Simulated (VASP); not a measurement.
# PtS2 (P1) in VASP: single point with PBEsol

Aim: the single point of PtS2 with PBEsol.

Program: VASP 6.6.1. These are calculated values, not measurements. Logs are shortened: lines on timing, memory, paths and dates and some standing lists are left out, and cuts for length are marked.

**1. The cell of the first run**

The typed cell holds 12 atoms: a = 7.105 Å, b = 7.105 Å, c = 5.123 Å, α = 90.00°, β = 90.00°, γ = 120.00°.

**2. Single point, PBEsol**

Contents of INCAR:

```
SYSTEM = PtS2
ALGO     = Normal         ! electronic algorithm
EDIFF    = 1E-6           ! SCF threshold, eV
ENCUT    = 520            ! plane-wave cutoff, eV
GGA      = PS             ! functional
ISIF     = 2              ! what is computed and relaxed
ISMEAR   = -1             ! smearing method
LASPH    = .TRUE.         ! aspherical terms in the spheres
LCHARG   = .TRUE.         ! write CHGCAR
LELF     = .TRUE.         ! ELF
LREAL    = .FALSE.        ! projectors in reciprocal space
LVHAR    = .TRUE.       
LWAVE    = .FALSE.        ! write WAVECAR
NBANDS   = 56             ! bands
NELM     = 80             ! most SCF steps
PREC     = Accurate       ! precision mode
SIGMA    = 0.086          ! smearing width, eV
```

Contents of KPOINTS:

```
k-points
0
G
  3 3 4
  0 0 0
```

Contents of POSCAR:

```
PtS2
1.0
    7.1052831617      0.0000000001      0.0000000000
   -3.5526415809      6.1533557190      0.0000000000
    0.0000000000      0.0000000000      5.1227110462
Pt S
4 8
Direct
    0.0017235680     -0.0051591362     -0.0023626162
    0.0023300303      0.4993122680      0.0070316283
    0.5014428986      0.0042635273     -0.0025685618
    0.4928229792      0.5009590118     -0.0085683146
    0.1784362784      0.3456330330      0.2376233969
    0.3467378638      0.1757449186      0.7412735104
    0.1605449930      0.8339199348      0.2721445710
    0.3292109490      0.6524415593      0.7809046741
    0.6556022161      0.3252608969      0.2291271144
    0.8328696979      0.1788277893      0.7619869567
    0.6673496082      0.8201043838      0.2403571056
    0.8394755999      0.6718670574      0.7759393345
```

Potentials or basis: VASP PAW PBE potentials, release 64 (Pt, S).

Command:

```
> cat potpaw_PBE.64/Pt/POTCAR potpaw_PBE.64/S/POTCAR > POTCAR
> mpirun -np 1 vasp_std > vasp.out
```

OUTCAR:

```text
SYSTEM = PtS2
   EDIFF = 1E-6
   ENCUT = 520
   GGA = PS
   ISIF = 2
   ISMEAR = -1
   LASPH = .TRUE.
   LREAL = .FALSE.
   NELM = 80
   PREC = Accurate

 ion  position               nearest neighbor table
   1  0.002  0.995  0.998-  12 2.29  11 2.40   7 2.42   5 2.48  10 2.48   6 2.50
   2  0.002  0.499  0.007-   8 2.32  10 2.34   5 2.35  12 2.38   9 2.42   7 2.47   4 3.48
   3  0.501  0.004  0.997-   9 2.30  10 2.37   6 2.40   8 2.43  11 2.49   7 2.53
   4  0.493  0.501  0.991-   8 2.22   5 2.31  11 2.34   6 2.38  12 2.40   9 2.41   2 3.48
   5  0.178  0.346  0.238-   4 2.31   2 2.35   1 2.48
   6  0.347  0.176  0.741-   4 2.38   3 2.40   1 2.50
   7  0.161  0.834  0.272-   1 2.42   2 2.47   3 2.53
   8  0.329  0.652  0.781-   4 2.22   2 2.32   3 2.43
   9  0.656  0.325  0.229-   3 2.30   4 2.41   2 2.42
  10  0.833  0.179  0.762-   2 2.34   3 2.37   1 2.48
  11  0.667  0.820  0.240-   4 2.34   1 2.40   3 2.49
  12  0.839  0.672  0.776-   1 2.29   2 2.38   4 2.40

  LATTYP: Found a hexagonal cell.
 ALAT       =     7.1052831617
 C/A-ratio  =     0.7209721175

  Lattice vectors:

 A1 = (   7.1052831617,   0.0000000001,   0.0000000000)
 A2 = (  -3.5526415809,   6.1533557190,   0.0000000000)
 A3 = (   0.0000000000,   0.0000000000,   5.1227110462)

Analysis of symmetry for initial positions (statically):
=====================================================================
 Subroutine PRICEL returns:
 Original cell was already a primitive cell.

 Routine SETGRP: Setting up the symmetry group for a
 hexagonal supercell.

 Subroutine GETGRP returns: Found  1 space group operations
 (whereof  1 operations were pure point group operations)
 out of a pool of 24 trial point group operations.

The static configuration has the point symmetry C_1 .

Analysis of symmetry for dynamics (positions and initial velocities):
=====================================================================
 Subroutine PRICEL returns:
 Original cell was already a primitive cell.

 Routine SETGRP: Setting up the symmetry group for a
 hexagonal supercell.

 Subroutine GETGRP returns: Found  1 space group operations
 (whereof  1 operations were pure point group operations)
 out of a pool of 24 trial point group operations.

The dynamic configuration has the point symmetry C_1 .

 Subroutine INISYM returns: Found  1 space group operations
 (whereof  1 operations are pure point group operations),
 and found     1 'primitive' translations

----------------------------------------------------------------------------------------

                                     Primitive cell

  volume of cell :     223.9718

  direct lattice vectors                    reciprocal lattice vectors
     7.105283162  0.000000000  0.000000000     0.140740345  0.081256476  0.000000000
    -3.552641581  6.153355719  0.000000000    -0.000000000  0.162512952  0.000000000
     0.000000000  0.000000000  5.122711046     0.000000000  0.000000000  0.195209137

  length of vectors
     7.105283162  7.105283162  5.122711046     0.162512952  0.162512952  0.195209137

  position of ions in fractional coordinates (direct lattice)
     0.001723568  0.994840864  0.997637384
     0.002330030  0.499312268  0.007031628
     0.501442899  0.004263527  0.997431438
     0.492822979  0.500959012  0.991431685
     0.178436278  0.345633033  0.237623397
     0.346737864  0.175744919  0.741273510
     0.160544993  0.833919935  0.272144571
     0.329210949  0.652441559  0.780904674
     0.655602216  0.325260897  0.229127114
     0.832869698  0.178827789  0.761986957
     0.667349608  0.820104384  0.240357106
     0.839475600  0.671867057  0.775939335

  ion indices of the primitive-cell ions
   primitive index   ion index
                 1           1
                 2           2
                 3           3
                 4           4
                 5           5
                 6           6
                 7           7
                 8           8
                 9           9
                10          10
                11          11
                12          12

----------------------------------------------------------------------------------------

 KPOINTS: k-points

Automatic generation of k-mesh.
 Grid dimensions read from file:
 generate k-points for:    3    3    4

 Generating k-lattice:

  Cartesian coordinates                     Fractional coordinates (reciprocal lattice)
     0.046913448  0.027085492  0.000000000     0.333333333  0.000000000  0.000000000
    -0.000000000  0.054170984  0.000000000     0.000000000  0.333333333  0.000000000
     0.000000000  0.000000000  0.048802284     0.000000000  0.000000000  0.250000000

  Length of vectors
     0.054170984  0.054170984  0.048802284

  Shift w.r.t. Gamma in fractional coordinates (k-lattice)
     0.000000000  0.000000000  0.000000000

 Subroutine IBZKPT returns following result:
 ===========================================

 Found     19 irreducible k-points:

 Following reciprocal coordinates:
            Coordinates               Weight
  0.000000  0.000000  0.000000      1.000000
  0.333333  0.000000  0.000000      2.000000
 -0.000000  0.333333  0.000000      2.000000
 -0.333333  0.333333  0.000000      2.000000
  0.333333  0.333333  0.000000      2.000000
  0.000000  0.000000  0.250000      2.000000
[... 11 lines left out ...]
 -0.333333  0.333333  0.500000      2.000000
  0.333333  0.333333  0.500000      2.000000
   k-points           NKPTS =     19   k-points in BZ     NKDIM =     19   number of bands    NBANDS=     56
   number of dos      NEDOS =    301   number of ions     NIONS =     12
   total plane-waves  NPLWV = 116640
   dimension x,y,z NGX =    54 NGY =   54 NGZ =   40
   dimension x,y,z NGXF=   108 NGYF=  108 NGZF=   80
   ions per type =               4   8
   NGX,Y,Z   is equivalent  to a cutoff of  12.63, 12.63, 12.98 a.u.
   NGXF,Y,Z  is equivalent  to a cutoff of  25.27, 25.27, 25.96 a.u.
 SYSTEM =  PtS2
   PREC   = accura    normal or accurate (medium, high low for compatibility)
   ISTART =      0    job   : 0-new  1-cont  2-samecut
   ICHARG =      2    charge: 1-file 2-atom 10-const
   ISPIN  =      1    spin polarized calculation?
   LNONCOLLINEAR =      F non collinear calculations
   LSORBIT =      F    spin-orbit coupling
   LASPH  =      T    aspherical Exc in radial PAW
   ENCUT  =  520.0 eV  38.22 Ry    6.18 a.u.  13.21 13.21  9.52*2*pi/ulx,y,z
   NELM   =     80;   NELMIN=  2; NELMDL= -5     # of ELM steps
   EDIFF  = 0.1E-05   stopping-criterion for ELM
   LREAL  =      F    real-space projection
   EDIFFG = 0.1E-04   stopping-criterion for IOM
   NSW    =      0    number of steps for IOM
   IBRION =     -1    ionic relax: 0-MD 1-quasi-New 2-CG
   NFREE  =      0    steps in history (QN), initial steepest desc. (CG)
   ISIF   =      2    stress and relaxation
   ISYM   =      2    0-nonsym 1-usesym 2-fastsym
   POTIM  = 0.5000    time-step for ionic-motion
   TEBEG  =    0.0;   TEEND  =   0.0 temperature during run
   PSTRESS=    0.0 pullay stress
   NELECT =      88.0000    total number of electrons
   NUPDOWN=      -1.0000    fix difference up-down
   EMIN   =  10.00;   EMAX   =-10.00  energy-range for DOS
   EFERMI =   0.00;   METHOD = LEGACY
   ISMEAR =    -1;   SIGMA  =   0.09  broadening in eV -4-tet -1-fermi 0-gaus
   EFERMI_NEDOS =   21; number of points for ismear=-14 and -15
   IALGO  =     38    algorithm
   IMIX   =      4    mixing-type and parameters
     AMIX     =   0.40;   BMIX     =  1.00
     AMIX_MAG =   1.60;   BMIX_MAG =  1.00
  volume/ion in A,a.u.               =      18.66       125.95
  Fermi-wavevector in a.u.,A,eV,Ry     =   1.199052  2.265879 19.561441  1.437725
  Thomas-Fermi vector in A             =   2.334925
   LORBIT       =      0    0 simple, 1 ext, 2 COOP (PROOUT), +10 PAW based schemes
   GGA     = PS    functional components
   LHFCALC =     F    Hartree Fock is set to
   AEXX    =    0.0000 exact exchange contribution
   IVDW    =     0    specifies the selected vdW correction
   LEPSILON=     F    determine dielectric tensor
   LRPA    =     F    only Hartree local field effects (RPA)
 non-spin polarized calculation
  energy-cutoff  :      520.00
  volume of cell :      223.97
 maximum number of plane-waves:      6042
 NGX is ok and might be reduce to    54

 number of electron      88.0000001 magnetization

 Free energy of the ion-electron system (eV)
  ---------------------------------------------------
  ext. energy  EPLUGINS =         0.00000000
  ---------------------------------------------------
  free energy    TOTEN  =       -67.21617782 eV

  energy without entropy =      -67.20647582  energy(sigma->0) =      -67.21132682

 E-fermi :   6.7036     XC(G=0): -10.7184

 val. band max:        6.3979186041   @ k =  -0.0000   0.3333   0.2500
 cond. band min:       7.0215794458   @ k =   0.3333   0.3333   0.0000
 fundamental gap:      0.6236608417
 Fermi energy:         6.7036058477

 k-point     1 :       0.0000    0.0000    0.0000
  band No.  band energies     occupation
      1      -8.8529      2.00000
      2      -7.0912      2.00000
      3      -6.9888      2.00000
      4      -6.8708      2.00000
      5      -6.7053      2.00000
      6      -6.6829      2.00000
[... 48 lines left out ...]
     55      11.4598      0.00000
     56      11.7974      0.00000

 k-point     2 :       0.3333    0.0000    0.0000
  band No.  band energies     occupation
      1      -8.5160      2.00000
      2      -7.6648      2.00000
      3      -7.1431      2.00000
      4      -6.9216      2.00000
      5      -6.6294      2.00000
      6      -6.5337      2.00000
[... 48 lines left out ...]
     55      11.8772      0.00000
     56      12.2696      0.00000
[... 942 lines left out ...]
     55      12.0862      0.00000
     56      12.3652      0.00000

 k-point    19 :       0.3333    0.3333    0.5000
  band No.  band energies     occupation
      1      -7.8013      2.00000
      2      -7.5908      2.00000
      3      -7.3313      2.00000
      4      -6.8075      2.00000
      5      -6.7659      2.00000
      6      -6.7115      2.00000
[... 48 lines left out ...]
     55      12.5771      0.00000
     56      13.2587      0.00000

------------------------ aborting loop because EDIFF is reached ----------------------------------------

  FORCE on cell =-STRESS in cart. coord.  units (eV):
  Direction    XX          YY          ZZ          XY          YZ          ZX
  --------------------------------------------------------------------------------------
  -------------------------------------------------------------------------------------
  Total       -0.6117832      0.2270196     -1.8583306     -0.6324241      1.2340011      0.8758077
  in kB       -4.3763783      1.6239798    -13.2935292     -4.5240323      8.8274010      6.2650724
  external PRESSURE =      -5.3486426 kB  Pullay stress =       0.0000000 kB

 VOLUME and BASIS-vectors are now :
 -----------------------------------------------------------------------------
  energy-cutoff  :      520.00
  volume of cell :      223.97
      direct lattice vectors                 reciprocal lattice vectors
     7.105283162  0.000000000  0.000000000     0.140740345  0.081256476  0.000000000
    -3.552641581  6.153355719  0.000000000    -0.000000000  0.162512952  0.000000000
     0.000000000  0.000000000  5.122711046     0.000000000  0.000000000  0.195209137

 POSITION                                       TOTAL-FORCE (eV/Angst)
 -----------------------------------------------------------------------------------
     -3.52207      6.12161      5.11061        -0.322649      1.392480      0.620069
     -1.75732      3.07245      0.03602        -0.951385      0.298365      0.749234
      3.54775      0.02624      5.10955         0.040504     -1.129535      0.331409
      1.72192      3.08258      5.07882         2.383556     -0.608119      0.795634
      0.03993      2.12680      1.21728        -0.428155     -1.322910      0.041507
      1.83931      1.08142      3.79733        -0.637589     -0.731273      0.867625
     -1.82190      5.13141      1.39412         0.533683      0.056521     -1.611154
      0.02125      4.01471      4.00035        -1.100313      1.717719     -1.244361
      3.50270      2.00145      1.17375         0.265876      0.698730      0.225885
      5.28246      1.10039      3.90344         0.669286     -0.811186      0.102902
      1.82817      5.04639      1.23128        -0.465910      0.995827     -0.259189
      3.57781      4.13424      3.97491         0.013095     -0.556620     -0.619562
 -----------------------------------------------------------------------------------
    total drift:                               -0.000075     -0.000039      0.000254

  FREE ENERGIE OF THE ION-ELECTRON SYSTEM (eV)
  ---------------------------------------------------
  free  energy   TOTEN  =       -67.2161778164 eV

  energy  without entropy=      -67.2064758219  energy(sigma->0) =      -67.21132682
```

Run time: 3.5 min. Hardware: 1 thread of Intel Xeon Platinum 8488C (Sapphire Rapids), shared host; peak memory 0.42 GiB.

What came out:

| Item | Value |
| --- | --- |
| Free energy | -67.2162 eV |
| Pressure | -0.5 GPa |
| Largest force | 2.585 eV/Å |
| Band gap on the k mesh | 0.62 eV |

Forces in eV/Å, atoms in the order of the input:
```
Pt  -0.323  1.392  0.620
Pt  -0.951  0.298  0.749
Pt   0.041 -1.130  0.331
Pt   2.384 -0.608  0.796
S   -0.428 -1.323  0.042
S   -0.638 -0.731  0.868
S    0.534  0.057 -1.611
S   -1.100  1.718 -1.244
S    0.266  0.699  0.226
S    0.669 -0.811  0.103
S   -0.466  0.996 -0.259
S    0.013 -0.557 -0.620
```

Caveat: the PAW data sets were made with another functional, which shifts forces and pressure a little; spin-orbit coupling is left out, which moves the levels of the heavy elements. A k mesh can miss the band edges.
